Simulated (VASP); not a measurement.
IrC (rocksalt type), 2 atoms in the cell. It takes space group Fm-3m (No. 225, cubic). Conventional cell: a = 4.329 Å, b = 4.329 Å, c = 4.329 Å, α = 90.00°, β = 90.00°, γ = 90.00°. Within 2.9 Å of Ir (site symmetry m-3m) lie 6 C at 2.16 Å. C (site symmetry m-3m) has 6 Ir at 2.16 Å within 2.9 Å. 

| Quantity | Value |
| --- | --- |
| Program | VASP 6.6.1 |
| Task | single point |
| Functional | LDA |
| Potentials or basis | VASP PAW LDA potentials, release 64 (Ir, C) |
| Cutoff | 600 eV |
| k mesh | 16 × 16 × 16 |
| Occupations | fermi-dirac, width 0.1 eV |
| Spin | no spin polarisation |
| Dipole correction | no |
| Further INCAR settings | ALGO = Normal; EDIFF = 1e-06; NBANDS = 14 |

Potentials or basis: VASP PAW LDA potentials, release 64 (Ir, C).

Run with:

```bash
$ cat potpaw_LDA.64/Ir/POTCAR potpaw_LDA.64/C/POTCAR > POTCAR
$ mpirun -np 1 vasp_std > vasp.out
```

Hardware: 1 thread of Intel(R) Xeon(R) Processor (Emerald Rapids) (shared host).

Task: Estimate the wall time of this run.

Result: Run time: 28 s on 1 thread of Intel(R) Xeon(R) Processor (Emerald Rapids), with other jobs on the host, peak memory 0.17 GiB. Counts: scf iterations 13, k points 145.
